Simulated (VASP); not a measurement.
# Al in VASP: further runs

Runs on Al. Level: LDA. Tasks: single point.

Everything below comes from runs of VASP 6.6.1. Logs are shortened: lines on timing, memory, paths and dates and some standing lists are left out, and cuts for length are marked.

## 1. The cell of the first run

Symmetry: Fm-3m, No. 225, cubic system. Conventional cell: a = 4.050 Å, b = 4.050 Å, c = 4.050 Å, α = 90.00°, β = 90.00°, γ = 90.00°. Al (site symmetry m-3m) has 12 Al at 2.86 Å within 3.8 Å.

## 2. Single point, LDA

INCAR reads:

```
SYSTEM = Al
PREC = Accurate ; ENCUT = 500
EDIFF = 1E-6 ; ISMEAR = -1
SIGMA = 0.05 ; LREAL = .FALSE.
LASPH = .TRUE. ; NELM = 120
ALGO = Normal ; ISIF = 2
LWAVE = .FALSE. ; LCHARG = .TRUE.
LELF = .TRUE. ; LVHAR = .TRUE.
NBANDS = 8 ; GGA_COMPAT = .FALSE.
```

KPOINTS reads:

```
Automatic mesh
0
G
  15 15 15
  0 0 0
```

POSCAR reads:

```
Al
1.0
    0.0000000000      2.0248050000      2.0248050000
    2.0248050000      0.0000000000      2.0248050000
    2.0248050000      2.0248050000      0.0000000000
Al
1
Direct
    0.0000000000      0.0000000000      0.0000000000
```

Potentials or basis: VASP PAW LDA potentials, release 64 (Al).

Launch:

```console
> cat potpaw_LDA.64/Al/POTCAR > POTCAR
> mpirun -np 1 vasp_std > vasp.out
```

OUTCAR:

```text
SYSTEM = Al
   PREC = Accurate
   ENCUT = 500
   EDIFF = 1E-6
   ISMEAR = -1
   LREAL = .FALSE.
   LASPH = .TRUE.
   NELM = 120
   ISIF = 2

 ion  position               nearest neighbor table
   1  0.000  0.000  0.000-

  LATTYP: Found a face centered cubic cell.
 ALAT       =     4.0496100000

  Lattice vectors:

 A1 = (   0.0000000000,   2.0248050000,   2.0248050000)
 A2 = (   2.0248050000,   0.0000000000,   2.0248050000)
 A3 = (   2.0248050000,   2.0248050000,   0.0000000000)

Analysis of symmetry for initial positions (statically):
=====================================================================
 Subroutine PRICEL returns:
 Original cell was already a primitive cell.

 Routine SETGRP: Setting up the symmetry group for a
 face centered cubic supercell.

 Subroutine GETGRP returns: Found 48 space group operations
 (whereof 48 operations were pure point group operations)
 out of a pool of 48 trial point group operations.

The static configuration has the point symmetry O_h .

Analysis of symmetry for dynamics (positions and initial velocities):
=====================================================================
 Subroutine PRICEL returns:
 Original cell was already a primitive cell.

 Routine SETGRP: Setting up the symmetry group for a
 face centered cubic supercell.

 Subroutine GETGRP returns: Found 48 space group operations
 (whereof 48 operations were pure point group operations)
 out of a pool of 48 trial point group operations.

The dynamic configuration has the point symmetry O_h .

 Subroutine INISYM returns: Found 48 space group operations
 (whereof 48 operations are pure point group operations),
 and found     1 'primitive' translations

----------------------------------------------------------------------------------------

                                     Primitive cell

  volume of cell :      16.6027

  direct lattice vectors                    reciprocal lattice vectors
     0.000000000  2.024805000  2.024805000    -0.246937359  0.246937359  0.246937359
     2.024805000  0.000000000  2.024805000     0.246937359 -0.246937359  0.246937359
     2.024805000  2.024805000  0.000000000     0.246937359  0.246937359 -0.246937359

  length of vectors
     2.863506692  2.863506692  2.863506692     0.427708053  0.427708053  0.427708053

  position of ions in fractional coordinates (direct lattice)
     0.000000000  0.000000000  0.000000000

  ion indices of the primitive-cell ions
   primitive index   ion index
                 1           1

----------------------------------------------------------------------------------------

 KPOINTS: Automatic mesh

Automatic generation of k-mesh.
 Grid dimensions read from file:
 generate k-points for:   15   15   15

 Generating k-lattice:

  Cartesian coordinates                     Fractional coordinates (reciprocal lattice)
    -0.016462491  0.016462491  0.016462491     0.066666667  0.000000000  0.000000000
     0.016462491 -0.016462491  0.016462491     0.000000000  0.066666667  0.000000000
     0.016462491  0.016462491 -0.016462491     0.000000000  0.000000000  0.066666667

  Length of vectors
     0.028513870  0.028513870  0.028513870

  Shift w.r.t. Gamma in fractional coordinates (k-lattice)
     0.000000000  0.000000000  0.000000000

 Subroutine IBZKPT returns following result:
 ===========================================

 Found    120 irreducible k-points:

 Following reciprocal coordinates:
            Coordinates               Weight
  0.000000  0.000000  0.000000      1.000000
  0.066667  0.000000  0.000000      8.000000
  0.133333  0.000000  0.000000      8.000000
  0.200000  0.000000  0.000000      8.000000
  0.266667  0.000000  0.000000      8.000000
  0.333333  0.000000  0.000000      8.000000
[... 16 lines left out ...]
  0.133333  0.133333  0.000000      6.000000
  0.200000  0.133333  0.000000     24.000000
 [... further k-points ...]
   k-points           NKPTS =    120   k-points in BZ     NKDIM =    120   number of bands    NBANDS=      8
   number of dos      NEDOS =    301   number of ions     NIONS =      1
   total plane-waves  NPLWV =  13824
   dimension x,y,z NGX =    24 NGY =   24 NGZ =   24
   dimension x,y,z NGXF=    48 NGYF=   48 NGZF=   48
   ions per type =               1
   NGX,Y,Z   is equivalent  to a cutoff of  13.93, 13.93, 13.93 a.u.
   NGXF,Y,Z  is equivalent  to a cutoff of  27.87, 27.87, 27.87 a.u.
 SYSTEM =  Al
   PREC   = accura    normal or accurate (medium, high low for compatibility)
   ISTART =      0    job   : 0-new  1-cont  2-samecut
   ICHARG =      2    charge: 1-file 2-atom 10-const
   ISPIN  =      1    spin polarized calculation?
   LNONCOLLINEAR =      F non collinear calculations
   LSORBIT =      F    spin-orbit coupling
   LASPH  =      T    aspherical Exc in radial PAW
   ENCUT  =  500.0 eV  36.75 Ry    6.06 a.u.   5.22  5.22  5.22*2*pi/ulx,y,z
   NELM   =    120;   NELMIN=  2; NELMDL= -5     # of ELM steps
   EDIFF  = 0.1E-05   stopping-criterion for ELM
   LREAL  =      F    real-space projection
   EDIFFG = 0.1E-04   stopping-criterion for IOM
   NSW    =      0    number of steps for IOM
   IBRION =     -1    ionic relax: 0-MD 1-quasi-New 2-CG
   NFREE  =      0    steps in history (QN), initial steepest desc. (CG)
   ISIF   =      2    stress and relaxation
   ISYM   =      2    0-nonsym 1-usesym 2-fastsym
   POTIM  = 0.5000    time-step for ionic-motion
   TEBEG  =    0.0;   TEEND  =   0.0 temperature during run
   PSTRESS=    0.0 pullay stress
   NELECT =       3.0000    total number of electrons
   NUPDOWN=      -1.0000    fix difference up-down
   EMIN   =  10.00;   EMAX   =-10.00  energy-range for DOS
   EFERMI =   0.00;   METHOD = LEGACY
   ISMEAR =    -1;   SIGMA  =   0.05  broadening in eV -4-tet -1-fermi 0-gaus
   EFERMI_NEDOS =   21; number of points for ismear=-14 and -15
   IALGO  =     38    algorithm
   IMIX   =      4    mixing-type and parameters
     AMIX     =   0.40;   BMIX     =  1.00
     AMIX_MAG =   1.60;   BMIX_MAG =  1.00
  volume/ion in A,a.u.               =      16.60       112.04
  Fermi-wavevector in a.u.,A,eV,Ry     =   0.925526  1.748991 11.654733  0.856599
  Thomas-Fermi vector in A             =   2.051390
   LORBIT       =      0    0 simple, 1 ext, 2 COOP (PROOUT), +10 PAW based schemes
   GGA     = CA    functional components
   LHFCALC =     F    Hartree Fock is set to
   AEXX    =    0.0000 exact exchange contribution
   IVDW    =     0    specifies the selected vdW correction
   LEPSILON=     F    determine dielectric tensor
   LRPA    =     F    only Hartree local field effects (RPA)
 non-spin polarized calculation
  energy-cutoff  :      500.00
  volume of cell :       16.60
 maximum number of plane-waves:       440
 NGX is ok and might be reduce to    24

 number of electron       3.0000000 magnetization

 Free energy of the ion-electron system (eV)
  ---------------------------------------------------
  ext. energy  EPLUGINS =         0.00000000
  ---------------------------------------------------
  free energy    TOTEN  =        -4.18372026 eV

  energy without entropy =       -4.17992216  energy(sigma->0) =       -4.18182121

 E-fermi :   7.8610     XC(G=0): -10.3211

 val. band max:        7.8554448516   @ k =  -0.4667   0.3333   0.0000
 cond. band min:       7.8727986682   @ k =   0.4000   0.1333   0.0000
 fundamental gap:      0.0173538166
 Fermi energy:         7.8609914804

 k-point     1 :       0.0000    0.0000    0.0000
  band No.  band energies     occupation
      1      -3.3308      2.00000
      2      20.2640      0.00000
      3      20.2640      0.00000
      4      20.2640      0.00000
      5      21.5360      0.00000
      6      21.5360      0.00000
      7      21.5360      0.00000
      8      24.2942      0.00000

 k-point     2 :       0.0667    0.0000    0.0000
  band No.  band energies     occupation
      1      -3.2108      2.00000
      2      18.2983      0.00000
      3      19.8131      0.00000
      4      19.8131      0.00000
      5      22.1668      0.00000
      6      22.1668      0.00000
      7      22.2615      0.00000
      8      25.4591      0.00000

 k-point     3 :       0.1333    0.0000    0.0000
  band No.  band energies     occupation
      1      -2.8513      2.00000
      2      15.6350      0.00000
      3      19.1955      0.00000
      4      19.1955      0.00000
      5      22.2811      0.00000
      6      23.2201      0.00000
      7      23.2201      0.00000
      8      25.1091      0.00000

 k-point     4 :       0.2000    0.0000    0.0000
  band No.  band energies     occupation
      1      -2.2543      2.00000
      2      13.0147      0.00000
      3      18.7245      0.00000
      4      18.7245      0.00000
      5      22.0973      0.00000
      6      23.1374      0.00000
      7      23.1374      0.00000
      8      25.2763      0.00000

 k-point     5 :       0.2667    0.0000    0.0000
  band No.  band energies     occupation
      1      -1.4226      2.00000
      2      10.5302      0.00000
      3      18.4401      0.00000
      4      18.4401      0.00000
      5      21.9654      0.00000
      6      22.0023      0.00000
      7      22.0023      0.00000
      8      26.1080      0.00000

 k-point     6 :       0.3333    0.0000    0.0000
  band No.  band energies     occupation
      1      -0.3604      2.00000
      2       8.2157      0.00166
      3      18.3513      0.00000
      4      18.3513      0.00000
      5      20.9256      0.00000
      6      20.9256      0.00000
      7      21.9771      0.00000
      8      24.9818      0.00000

 k-point     7 :       0.4000    0.0000    0.0000
  band No.  band energies     occupation
      1       0.9273      2.00000
      2       6.0887      2.00000
      3      18.4602      0.00000
      4      18.4602      0.00000
      5      20.0221      0.00000
      6      20.0221      0.00000
      7      22.1739      0.00000
      8      23.9988      0.00000

 k-point     8 :       0.4667    0.0000    0.0000
  band No.  band energies     occupation
      1       2.4338      2.00000
      2       4.1614      2.00000
      3      18.7565      0.00000
      4      18.7565      0.00000
      5      19.3251      0.00000
      6      19.3251      0.00000
      7      22.5685      0.00000
      8      23.1995      0.00000

 k-point     9 :       0.0667    0.0667    0.0000
  band No.  band energies     occupation
      1      -3.1708      2.00000
      2      18.9125      0.00000
      3      18.9125      0.00000
      4      19.2873      0.00000
      5      21.1695      0.00000
      6      23.1147      0.00000
      7      23.1147      0.00000
      8      25.1189      0.00000

 k-point    10 :       0.1333    0.0667    0.0000
  band No.  band energies     occupation
      1      -2.8912      2.00000
      2      16.5691      0.00000
      3      18.1647      0.00000
      4      19.3165      0.00000
      5      21.4145      0.00000
      6      23.5400      0.00000
      7      23.6194      0.00000
      8      24.2227      0.00000
[... 78 lines left out ...]
 k-point    18 :      -0.3333    0.0667    0.0000
  band No.  band energies     occupation
      1       0.1482      2.00000
      2       7.5811      1.99261
      3      16.3316      0.00000
      4      19.2612      0.00000
      5      19.9039      0.00000
      6      20.9244      0.00000
      7      22.8152      0.00000
      8      25.7852      0.00000

 k-point    19 :      -0.2667    0.0667    0.0000
  band No.  band energies     occupation
      1      -0.9889      2.00000
      2       9.8289      0.00000
      3      16.3602      0.00000
      4      19.7729      0.00000
      5      20.4486      0.00000
      6      21.9715      0.00000
      7      22.7399      0.00000
      8      26.1524      0.00000

 k-point    20 :      -0.2000    0.0667    0.0000
  band No.  band energies     occupation
      1      -1.8972      2.00000
      2      12.2468      0.00000
      3      16.5984      0.00000
      4      20.0196      0.00000
      5      21.5870      0.00000
      6      22.7638      0.00000
      7      23.1962      0.00000
      8      24.4733      0.00000

 k-point    21 :      -0.1333    0.0667    0.0000
  band No.  band energies     occupation
      1      -2.5724      2.00000
      2      14.7907      0.00000
      3      17.0546      0.00000
      4      20.3862      0.00000
      5      22.3044      0.00000
      6      22.8666      0.00000
      7      23.6569      0.00000
      8      24.1773      0.00000

 k-point    22 :      -0.0667    0.0667    0.0000
  band No.  band energies     occupation
      1      -3.0110      2.00000
      2      17.1855      0.00000
      3      17.9097      0.00000
      4      20.5745      0.00000
      5      21.7133      0.00000
      6      22.7172      0.00000
      7      23.3993      0.00000
      8      24.8437      0.00000

 k-point    23 :       0.1333    0.1333    0.0000
  band No.  band energies     occupation
      1      -2.6918      2.00000
      2      17.3269      0.00000
      3      17.3269      0.00000
      4      17.6708      0.00000
      5      20.2854      0.00000
      6      21.8316      0.00000
      7      25.3489      0.00000
      8      25.3489      0.00000

 k-point    24 :       0.2000    0.1333    0.0000
  band No.  band energies     occupation
      1      -2.2542      2.00000
      2      15.0195      0.00000
      3      16.6895      0.00000
      4      17.9452      0.00000
      5      19.9908      0.00000
      6      20.6425      0.00000
      7      25.8651      0.00000
      8      26.2508      0.00000

 [... further k-points ...]

------------------------ aborting loop because EDIFF is reached ----------------------------------------

  FORCE on cell =-STRESS in cart. coord.  units (eV):
  Direction    XX          YY          ZZ          XY          YZ          ZX
  --------------------------------------------------------------------------------------
  -------------------------------------------------------------------------------------
  Total       -0.3834743     -0.3834743     -0.3834743      0.0000000      0.0000000     -0.0000000
  in kB      -37.0055785    -37.0055785    -37.0055785      0.0000000      0.0000000     -0.0000000
  external PRESSURE =     -37.0055785 kB  Pullay stress =       0.0000000 kB

 VOLUME and BASIS-vectors are now :
 -----------------------------------------------------------------------------
  energy-cutoff  :      500.00
  volume of cell :       16.60
      direct lattice vectors                 reciprocal lattice vectors
     0.000000000  2.024805000  2.024805000    -0.246937359  0.246937359  0.246937359
     2.024805000  0.000000000  2.024805000     0.246937359 -0.246937359  0.246937359
     2.024805000  2.024805000  0.000000000     0.246937359  0.246937359 -0.246937359

 POSITION                                       TOTAL-FORCE (eV/Angst)
 -----------------------------------------------------------------------------------
      0.00000      0.00000      0.00000         0.000000      0.000000      0.000000
 -----------------------------------------------------------------------------------
    total drift:                                0.000000      0.000000      0.000000

  FREE ENERGIE OF THE ION-ELECTRON SYSTEM (eV)
  ---------------------------------------------------
  free  energy   TOTEN  =        -4.1837202649 eV

  energy  without entropy=       -4.1799221571  energy(sigma->0) =       -4.18182121
```

Wall time 10 s (1 thread of Intel Xeon 8481C, shared host); peak memory 0.13 GiB.

Results:

```
Free energy            : -4.1837 eV
Pressure               : -3.7 GPa
Band gap on the k mesh : zero (an odd number of electrons rules out a gap without spin polarisation)
```

Caveat: the cell stands under tension.

## 3. Single point, LDA

INCAR reads:

```
  ALGO = Normal
  EDIFF = 1E-6
  ENCUT = 500
  GGA_COMPAT = False
  ISIF = 2
  ISMEAR = -1
  LASPH = True
  LCHARG = False
  LREAL = False
  LWAVE = False
  NBANDS = 8
  NELM = 120
  PREC = Accurate
  SIGMA = 0.05
```

KPOINTS reads:

```
k-points
0
Gamma
  15 15 15
```

POSCAR reads:

```
Al
1.0
    0.0202480500      2.0248050000      2.0248050000
    2.0248050000      0.0202480500      2.0248050000
    2.0450530500      2.0450530500      0.0000000000
Al
1
Direct
    0.0000000000      0.0000000000      0.0000000000
```

Potentials or basis: VASP PAW LDA potentials, release 64 (Al).

Launch:

```console
> cat potpaw_LDA.64/Al/POTCAR > POTCAR
> mpirun -np 1 vasp_std > vasp.out
```

Wall time 32 s (1 thread of Intel Xeon (Emerald Rapids), shared host); peak memory 0.16 GiB.

The run converged. Its results:

| Quantity | Value |
| --- | --- |
| Free energy | -4.1837 eV |
| Pressure | -3.6 GPa |
| Band gap on the k mesh | zero (an odd number of electrons rules out a gap without spin polarisation) |

Stress tensor (GPa, compression positive):
```
-3.46 -0.34  0.00
-0.34 -3.46  0.00
 0.00  0.00 -4.01
```

Levels at points of the mesh, in eV from the Fermi level:
```
           k point  band 1  band 2  band 3  band 4  band 5
(0.00, 0.00, 0.00)  -11.16   12.13   12.42   12.75   13.37
```

Caveat: the cell stands under tension.

## 4. Single point, LDA

INCAR reads:

```
PREC = Accurate ; ENCUT = 500
EDIFF = 1E-6 ; ISMEAR = -1
SIGMA = 0.05 ; LREAL = False
LASPH = True ; NELM = 120
ALGO = Normal ; ISIF = 2
LWAVE = False ; LCHARG = True
GGA = CA ; LELF = True
LVHAR = True ; NBANDS = 8
GGA_COMPAT = False
```

KPOINTS reads:

```
regular mesh
0
Gamma
  15 15 15
```

POSCAR reads:

```
Al
1.0
   -0.0202480500      2.0248050000      2.0248050000
    2.0248050000     -0.0202480500      2.0248050000
    2.0045569500      2.0045569500      0.0000000000
Al
1
Direct
    0.0000000000      0.0000000000      0.0000000000
```

Launch:

```console
> cat potpaw_LDA.64/Al/POTCAR > POTCAR
> mpirun -np 1 vasp_std > vasp.out
```

Wall time 32 s (1 thread of Intel Xeon 8481C, shared host); peak memory 0.16 GiB.

It converged, with:

```yaml
Free_energy: -4.1837 eV
Pressure: -3.6 GPa
Band_gap_on_the_k_mesh: zero (an odd number of electrons rules out a gap without spin polarisation)
```

Stress tensor (GPa, compression positive):
```
-3.46  0.34  0.00
 0.34 -3.46  0.00
 0.00  0.00 -4.01
```

Levels at points of the mesh, in eV from the Fermi level:
| k point | band 1 | band 2 | band 3 | band 4 | band 5 |
| --- | --- | --- | --- | --- | --- |
| (0.00, 0.00, 0.00) | -11.16 | 12.13 | 12.42 | 12.75 | 13.37 |

Caveat: the cell stands under tension.

## 5. Overview

| cell | gap on the mesh (eV) | pressure (GPa) |
| --- | --- | --- |
| a = 2.864 Å, angles 60.0°, 1 atom | none | -3.7 |
| a = 2.864, b = 2.864, c = 2.892 Å, angles 59.7, 59.7, 59.3°, 1 atom | none | -3.6 |
| a = 2.864, b = 2.864, c = 2.835 Å, angles 60.3, 60.3, 60.7°, 1 atom | none | -3.6 |

Alike in all rows: task single point; level LDA; potentials or basis VASP PAW LDA potentials, release 64 (Al); no spin polarisation; k mesh 15 × 15 × 15; cutoff (eV) 500; smearing fermi-dirac 0.05 eV.

Caveats: the cell stands under tension.

Total energies depend on the potentials used, so only differences within one code and one set of settings carry meaning.
